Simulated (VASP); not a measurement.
# HfN (I4/mmm) in VASP: a series of runs

The runs below take HfN through single point, with r2SCAN.

All numbers are computed with VASP 6.6.1; they aren't measurements. Logs are shortened: lines on timing, memory, paths and dates and some standing lists are left out, and cuts for length are marked.

### 1 The cell of the first run

It takes space group I4/mmm (No. 139, tetragonal). Conventional cell: a = 3.243 Å, b = 3.243 Å, c = 4.518 Å, α = 90.00°, β = 90.00°, γ = 90.00°. Hf (site symmetry 4/mmm) has 6 N at 2.26 to 2.29 Å within 3.0 Å. Within 3.0 Å of N (site symmetry 4/mmm) lie 6 Hf at 2.26 to 2.29 Å.

### 2 Single point, r2SCAN (strain +0.0150 x Voigt [1, 1, 0, 0, 0, 0])

Contents of POSCAR:

```
HfN
1.0
    0.0000000000      2.2928850000      2.2590000000
    2.2928850000      0.0000000000      2.2590000000
    2.2928850000      2.2928850000      0.0000000000
Hf N
1 1
Direct
    0.0000000000      0.0000000000      0.0000000000
    0.5000000000      0.5000000000      0.5000000000
```

Contents of INCAR.step1:

```
ALGO     = Normal         # electronic algorithm
EDIFF    = 1E-4           # SCF threshold, eV
ENCUT    = 520            # plane-wave cutoff, eV
GGA      = PE             # functional
ISMEAR   = 0              # smearing method
LASPH    = T              # aspherical terms in the spheres
LCHARG   = F              # write CHGCAR
LREAL    = F              # projectors in reciprocal space
LWAVE    = T              # write WAVECAR
NBANDS   = 14             # bands
NELM     = 60             # most SCF steps
PREC     = Accurate       # precision mode
SIGMA    = 0.15           # smearing width, eV
```

Contents of INCAR.step2:

```
ALGO     = Normal         # electronic algorithm
EDIFF    = 1E-6           # SCF threshold, eV
ENCUT    = 520            # plane-wave cutoff, eV
ISIF     = 2              # what is computed and relaxed
ISMEAR   = 0              # smearing method
ISTART   = 1            
LASPH    = T              # aspherical terms in the spheres
LCHARG   = T              # write CHGCAR
LELF     = T              # ELF
LMIXTAU  = T            
LREAL    = F              # projectors in reciprocal space
LVHAR    = T            
LWAVE    = F              # write WAVECAR
METAGGA  = R2SCAN         # meta-GGA
NBANDS   = 14             # bands
NELM     = 60             # most SCF steps
PREC     = Accurate       # precision mode
SIGMA    = 0.15           # smearing width, eV
```

Contents of KPOINTS:

```
k-points
0
Gamma
  18 18 18
```

Potentials or basis: VASP PAW PBE potentials, release 64 (Hf_pv, N).

The run is started by

```sh
$ cat potpaw_PBE.64/Hf_pv/POTCAR potpaw_PBE.64/N/POTCAR > POTCAR
$ cp INCAR.step1 INCAR
$ mpirun -np 1 vasp_std > vasp.out
$ cp INCAR.step2 INCAR
$ mpirun -np 1 vasp_std > vasp.out
```

OUTCAR:

```text
EDIFF = 1E-6
   ENCUT = 520
   ISIF = 2
   ISMEAR = 0
   ISTART = 1
   LASPH = T
   LREAL = F
   METAGGA = R2SCAN
   NELM = 60
   PREC = Accurate

 ion  position               nearest neighbor table
   1  0.000  0.000  0.000-   2 2.26   2 2.26   2 2.29   2 2.29   2 2.29   2 2.29
   2  0.500  0.500  0.500-   1 2.26   1 2.26   1 2.29   1 2.29   1 2.29   1 2.29

  LATTYP: Found a body centered tetragonal cell.
 ALAT       =     3.2426290640
 C/A-ratio  =     1.3933138546

  Lattice vectors:

 A1 = (   0.0000000000,  -2.2928850000,  -2.2590000000)
 A2 = (   0.0000000000,   2.2928850000,  -2.2590000000)
 A3 = (   2.2928850000,   0.0000000000,   2.2590000000)

Analysis of symmetry for initial positions (statically):
=====================================================================
 Subroutine PRICEL returns:
 Original cell was already a primitive cell.

 Routine SETGRP: Setting up the symmetry group for a
 body centered tetragonal supercell.

 Subroutine GETGRP returns: Found 16 space group operations
 (whereof 16 operations were pure point group operations)
 out of a pool of 16 trial point group operations.

The static configuration has the point symmetry D_4h.

Analysis of symmetry for dynamics (positions and initial velocities):
=====================================================================
 Subroutine PRICEL returns:
 Original cell was already a primitive cell.

 Routine SETGRP: Setting up the symmetry group for a
 body centered tetragonal supercell.

 Subroutine GETGRP returns: Found 16 space group operations
 (whereof 16 operations were pure point group operations)
 out of a pool of 16 trial point group operations.

The dynamic configuration has the point symmetry D_4h.

 Subroutine INISYM returns: Found 16 space group operations
 (whereof 16 operations are pure point group operations),
 and found     1 'primitive' translations

----------------------------------------------------------------------------------------

                                     Primitive cell

  volume of cell :      23.7526

  direct lattice vectors                    reciprocal lattice vectors
     0.000000000  2.292885000  2.259000000    -0.218065886  0.218065886  0.221336875
     2.292885000  0.000000000  2.259000000     0.218065886 -0.218065886  0.221336875
     2.292885000  2.292885000  0.000000000     0.218065886  0.218065886 -0.221336875

  length of vectors
     3.218757932  3.218757932  3.242629064     0.379599096  0.379599096  0.379599096

  position of ions in fractional coordinates (direct lattice)
     0.000000000  0.000000000  0.000000000
     0.500000000  0.500000000  0.500000000

  ion indices of the primitive-cell ions
[... 89 lines left out ...]
   EFERMI =   0.00;   METHOD = LEGACY
   ISMEAR =     0;   SIGMA  =   0.15  broadening in eV -4-tet -1-fermi 0-gaus
   EFERMI_NEDOS =   21; number of points for ismear=-14 and -15
   IALGO  =     38    algorithm
   IMIX   =      4    mixing-type and parameters
     AMIX     =   0.40;   BMIX     =  1.00
     AMIX_MAG =   1.60;   BMIX_MAG =  1.00
  volume/ion in A,a.u.               =      11.88        80.15
  Fermi-wavevector in a.u.,A,eV,Ry     =   1.404543  2.654201 26.840766  1.972741
  Thomas-Fermi vector in A             =   2.527094
   LORBIT       =      0    0 simple, 1 ext, 2 COOP (PROOUT), +10 PAW based schemes
   METAGGA = R2SCAN    functional components
   LHFCALC =     F    Hartree Fock is set to
   AEXX    =    0.0000 exact exchange contribution
   IVDW    =     0    specifies the selected vdW correction
   LEPSILON=     F    determine dielectric tensor
   LRPA    =     F    only Hartree local field effects (RPA)
 non-spin polarized calculation
 Gauss-broadening in eV      SIGMA  =   0.15
  energy-cutoff  :      520.00
  volume of cell :       23.75
 maximum number of plane-waves:       651
   NGX = 11   NGY = 11   NGZ = 13

 number of electron      15.0000000 magnetization

 Free energy of the ion-electron system (eV)
  ---------------------------------------------------
  ext. energy  EPLUGINS =         0.00000000
  ---------------------------------------------------
  free energy    TOTEN  =       -58.21137959 eV

  energy without entropy =      -58.20425721  energy(sigma->0) =      -58.20781840

 E-fermi :   8.2578     XC(G=0): -13.3874

 val. band max:        8.2569210579   @ k =  -0.1111   0.0556   0.0000
 cond. band min:       8.2787960728   @ k =   0.5000   0.2222   0.0556
 fundamental gap:      0.0218750149
 Fermi energy:         8.2578170533

 k-point     1 :       0.0000    0.0000    0.0000
  band No.  band energies     occupation
      1     -24.3940      2.00000
      2     -24.3940      2.00000
      3     -24.3752      2.00000
      4     -10.2537      2.00000
      5       4.8593      2.00000
      6       4.8593      2.00000
      7       4.9215      2.00000
      8       7.8906      1.99946
      9       7.8906      1.99946
     10       8.0550      1.94415
     11       9.8692      0.00000
     12      10.1005      0.00000
     13      10.4873      0.00000
     14      18.2402      0.00000
[... 377 lines left out ...]
      1     -24.8132      2.00000
      2     -24.4413      2.00000
      3     -24.4236      2.00000
      4      -9.1578      2.00000
      5       1.5646      2.00000
      6       2.8389      2.00000
      7       3.2498      2.00000
      8       8.6523      0.00020
      9       9.1916      0.00000
     10      10.0854      0.00000
     11      12.5205      0.00000
     12      13.2986      0.00000
     13      13.7705      0.00000
     14      19.0970      0.00000

 [... further k-points ...]

------------------------ aborting loop because EDIFF is reached ----------------------------------------

  FORCE on cell =-STRESS in cart. coord.  units (eV):
  Direction    XX          YY          ZZ          XY          YZ          ZX
  --------------------------------------------------------------------------------------
  -------------------------------------------------------------------------------------
  Total       -1.6522274     -1.6522274     -0.7316712      0.0000000      0.0000000      0.0000000
  in kB     -111.4473173   -111.4473173    -49.3532512      0.0000000      0.0000000      0.0000000
  external PRESSURE =     -90.7492952 kB  Pullay stress =       0.0000000 kB

 VOLUME and BASIS-vectors are now :
 -----------------------------------------------------------------------------
  energy-cutoff  :      520.00
  volume of cell :       23.75
      direct lattice vectors                 reciprocal lattice vectors
     0.000000000  2.292885000  2.259000000    -0.218065886  0.218065886  0.221336875
     2.292885000  0.000000000  2.259000000     0.218065886 -0.218065886  0.221336875
     2.292885000  2.292885000  0.000000000     0.218065886  0.218065886 -0.221336875

 POSITION                                       TOTAL-FORCE (eV/Angst)
 -----------------------------------------------------------------------------------
      0.00000      0.00000      0.00000         0.000000      0.000000      0.000000
      2.29289      2.29289      2.25900        -0.000000     -0.000000      0.000000
 -----------------------------------------------------------------------------------
    total drift:                                0.000000     -0.000000     -0.000000

  FREE ENERGIE OF THE ION-ELECTRON SYSTEM (eV)
  ---------------------------------------------------
  free  energy   TOTEN  =       -58.2113795875 eV

  energy  without entropy=      -58.2042572102  energy(sigma->0) =      -58.20781840
```

OUTCAR.step1:

```text
EDIFF = 1E-4
   ENCUT = 520
   GGA = PE
   ISMEAR = 0
   LASPH = T
[... 629 lines left out ...]
 -----------------------------------------------------------------------------------
      0.00000      0.00000      0.00000        -0.000000     -0.000000      0.000000
      2.29289      2.29289      2.25900         0.000000      0.000000      0.000000
 -----------------------------------------------------------------------------------
    total drift:                                0.000000     -0.000000     -0.000000

  FREE ENERGIE OF THE ION-ELECTRON SYSTEM (eV)
  ---------------------------------------------------
  free  energy   TOTEN  =       -21.7489556412 eV

  energy  without entropy=      -21.7415569706  energy(sigma->0) =      -21.74525631
```

OSZICAR.step1:

```text
N       E                     dE             d eps       ncg     rms          rms(c)
DAV:   1     0.383649035075E+02    0.38365E+02   -0.77501E+03 13478   0.100E+03
DAV:   2    -0.227197525163E+02   -0.61085E+02   -0.57166E+02 17898   0.235E+02
DAV:   3    -0.247553276539E+02   -0.20356E+01   -0.20273E+01 15392   0.352E+01
DAV:   4    -0.247631958030E+02   -0.78681E-02   -0.78673E-02 15978   0.255E+00
DAV:   5    -0.247632462589E+02   -0.50456E-04   -0.50454E-04 15510   0.177E-01    0.462E+01
DAV:   6    -0.218702001809E+02    0.28930E+01   -0.84056E+00 14736   0.220E+01    0.399E+01
DAV:   7    -0.217794053466E+02    0.90795E-01   -0.46737E-01 16914   0.607E+00    0.260E+01
DAV:   8    -0.217558411726E+02    0.23564E-01   -0.13028E-01 15186   0.309E+00    0.630E+00
DAV:   9    -0.217490489826E+02    0.67922E-02   -0.18073E-02 14958   0.109E+00    0.197E+00
DAV:  10    -0.217489885937E+02    0.60389E-04   -0.10603E-03 17968   0.313E-01    0.456E-01
DAV:  11    -0.217489556412E+02    0.32952E-04   -0.65694E-05  8802   0.821E-02
   1 F= -.21748956E+02 E0= -.21745256E+02  d E =-.739867E-02
```

It took 3.4 min on 1 thread of Intel Xeon 6975P-C (Granite Rapids), shared host; peak memory 0.28 GiB.

What came out:

```
Free energy            : -58.2114 eV
Pressure               : -9.1 GPa
Band gap on the k mesh : zero (an odd number of electrons rules out a gap without spin polarisation)
```

Caveat: the cell differs from its parent crystal (strain +0.0150 x Voigt [1, 1, 0, 0, 0, 0]); the stress differs along the axes, from -11 to -5 GPa; the PAW data sets were made with another functional, which shifts forces and pressure a little; spin-orbit coupling is left out, which moves the levels of the heavy elements; an odd number of electrons without spin polarisation forces a metal; a magnetic or distorted state may lie lower.

### 3 Single point, r2SCAN (strain +0.0175 x Voigt [1, 1, 0, 0, 0, 0])

Contents of POSCAR:

```
HfN
1.0
    0.0000000000      2.2985325000      2.2590000000
    2.2985325000      0.0000000000      2.2590000000
    2.2985325000      2.2985325000      0.0000000000
Hf N
1 1
Direct
    0.0000000000      0.0000000000      0.0000000000
    0.5000000000      0.5000000000      0.5000000000
```

Contents of INCAR.step1:

```
SYSTEM = HfN
PREC = Accurate ; ENCUT = 520
ISMEAR = 0 ; SIGMA = 0.15
LREAL = .FALSE. ; LASPH = .TRUE.
NELM = 100 ; NBANDS = 14
GGA = PE ; ALGO = Normal
EDIFF = 1E-4 ; LWAVE = .TRUE.
LCHARG = .FALSE.
```

Contents of INCAR.step2:

```
SYSTEM = HfN
PREC = Accurate ; ENCUT = 520
EDIFF = 1E-6 ; ISMEAR = 0
SIGMA = 0.15 ; LREAL = .FALSE.
LASPH = .TRUE. ; NELM = 100
ALGO = Normal ; ISIF = 2
LWAVE = .FALSE. ; LCHARG = .FALSE.
METAGGA = R2SCAN ; LMIXTAU = .TRUE.
NBANDS = 14 ; ISTART = 1
```

Contents of KPOINTS:

```
regular mesh
0
G
  18 18 18
  0 0 0
```

Potentials or basis: VASP PAW PBE potentials, release 64 (Hf_pv, N).

The run is started by

```sh
$ cat potpaw_PBE.64/Hf_pv/POTCAR potpaw_PBE.64/N/POTCAR > POTCAR
$ cp INCAR.step1 INCAR
$ mpirun -np 1 vasp_std > vasp.out
$ cp INCAR.step2 INCAR
$ mpirun -np 1 vasp_std > vasp.out
```

Run time: 3.5 min. Hardware: 1 thread of Intel Xeon 6975P-C (Granite Rapids), shared host; peak memory 0.28 GiB.

It converged, with:

```
Free energy            : -58.2028 eV
Pressure               : -10.2 GPa
Band gap on the k mesh : zero (an odd number of electrons rules out a gap without spin polarisation)
```

Stress tensor (GPa, compression positive):
```
-12.61   0.00   0.00
  0.00 -12.61   0.00
  0.00   0.00  -5.52
```

Levels at points of the mesh, in eV from the Fermi level:
```
           k point  band 6  band 7  band 8  band 9  band 10  band 11
(0.00, 0.00, 0.00)   -3.39   -3.32   -0.37   -0.37    -0.18     1.54
(0.50, 0.00, 0.00)   -6.46   -6.46    3.23    3.56     3.68     4.43
(0.50, 0.50, 0.00)   -4.15   -4.15   -3.76    3.97     5.30     5.30
(0.50, 0.00, 0.50)   -4.10   -4.04   -3.71    3.93     5.18     5.41
```

Caveat: the cell differs from its parent crystal (strain +0.0175 x Voigt [1, 1, 0, 0, 0, 0]); the stress differs along the axes, from -13 to -6 GPa; the PAW data sets were made with another functional, which shifts forces and pressure a little; spin-orbit coupling is left out, which moves the levels of the heavy elements; an odd number of electrons without spin polarisation forces a metal; a magnetic or distorted state may lie lower.

### 4 Single point, r2SCAN (strain +0.0200 x Voigt [1, 1, 0, 0, 0, 0])

Contents of POSCAR:

```
HfN
1.0
    0.0000000000      2.3041800000      2.2590000000
    2.3041800000      0.0000000000      2.2590000000
    2.3041800000      2.3041800000      0.0000000000
Hf N
1 1
Direct
    0.0000000000      0.0000000000      0.0000000000
    0.5000000000      0.5000000000      0.5000000000
```

Contents of INCAR.step1:

```
SYSTEM = HfN
ALGO = Normal
EDIFF = 1E-4
ENCUT = 520
GGA = PE
ISMEAR = 0
LASPH = .True.
LCHARG = .False.
LREAL = .False.
LWAVE = .True.
NBANDS = 14
NELM = 60
PREC = Accurate
SIGMA = 0.15
```

Contents of INCAR.step2:

```
SYSTEM = HfN
ALGO = Normal
EDIFF = 1E-6
ENCUT = 520
ISIF = 2
ISMEAR = 0
ISTART = 1
LASPH = .True.
LCHARG = .True.
LELF = .True.
LMIXTAU = .True.
LREAL = .False.
LVHAR = .True.
LWAVE = .False.
METAGGA = R2SCAN
NBANDS = 14
NELM = 60
PREC = Accurate
SIGMA = 0.15
```

Contents of KPOINTS:

```
k-points
0
Gamma
  18 18 18
  0 0 0
```

The run is started by

```sh
$ cat potpaw_PBE.64/Hf_pv/POTCAR potpaw_PBE.64/N/POTCAR > POTCAR
$ cp INCAR.step1 INCAR
$ mpirun -np 1 vasp_std > vasp.out
$ cp INCAR.step2 INCAR
$ mpirun -np 1 vasp_std > vasp.out
```

Wall time 2.9 min (1 thread of Intel Xeon 6975P-C (Granite Rapids), shared host); peak memory 0.28 GiB.

It converged, with:

| Quantity | Value |
| --- | --- |
| Free energy | -58.1932 eV |
| Pressure | -11.4 GPa |
| Band gap on the k mesh | zero (an odd number of electrons rules out a gap without spin polarisation) |

Stress tensor (GPa, compression positive):
```
-14.02   0.00   0.00
  0.00 -14.02   0.00
  0.00   0.00  -6.10
```

Levels at points of the mesh, in eV from the Fermi level:
| k point | band 4 | band 5 | band 6 | band 7 | band 8 | band 9 | band 10 | band 11 | band 12 | band 13 |
| --- | --- | --- | --- | --- | --- | --- | --- | --- | --- | --- |
| (0.00, 0.00, 0.00) | -18.45 | -3.39 | -3.39 | -3.31 | -0.38 | -0.38 | -0.16 | 1.47 | 1.79 | 2.29 |
| (0.50, 0.00, 0.00) | -15.98 | -9.10 | -6.44 | -6.44 | 3.20 | 3.53 | 3.66 | 4.40 | 8.38 | 8.81 |
| (0.50, 0.50, 0.00) | -17.40 | -5.78 | -4.16 | -4.16 | -3.74 | 3.94 | 5.26 | 5.26 | 5.36 | 8.11 |
| (0.50, 0.00, 0.50) | -17.42 | -5.98 | -4.10 | -4.03 | -3.69 | 3.89 | 5.12 | 5.39 | 5.40 | 7.94 |

Caveat: the cell differs from its parent crystal (strain +0.0200 x Voigt [1, 1, 0, 0, 0, 0]); the stress differs along the axes, from -14 to -6 GPa; the PAW data sets were made with another functional, which shifts forces and pressure a little; spin-orbit coupling is left out, which moves the levels of the heavy elements; an odd number of electrons without spin polarisation forces a metal; a magnetic or distorted state may lie lower.

### 5 Summary

```csv
cell,gap on the mesh (eV),pressure (GPa)
"a = 3.219, b = 3.219, c = 3.243 Å, angles 59.8, 59.8, 60.5°, 2 atoms",none,-9.1
"a = 3.223, b = 3.223, c = 3.251 Å, angles 59.7, 59.7, 60.6°, 2 atoms",none,-10.2
"a = 3.227, b = 3.227, c = 3.259 Å, angles 59.7, 59.7, 60.7°, 2 atoms",none,-11.4
```

Alike in all rows: task single point; level r2SCAN; potentials or basis VASP PAW PBE potentials, release 64 (Hf_pv, N); no spin polarisation; k mesh 18 × 18 × 18; cutoff (eV) 520; smearing gaussian 0.15 eV.

Caveats: the PAW data sets were made with another functional, which shifts forces and pressure a little; spin-orbit coupling is left out, which moves the levels of the heavy elements; an odd number of electrons without spin polarisation forces a metal; a magnetic or distorted state may lie lower; the stress differs along the axes, from -11 to -5 GPa (at least some runs); the stress differs along the axes, from -13 to -6 GPa (at least some runs); the stress differs along the axes, from -14 to -6 GPa (at least some runs).

Total energies depend on the potentials used, so only differences within one code and one set of settings carry meaning.

The gap in the log of VASP goes by the Fermi energy; the results here count the filled bands.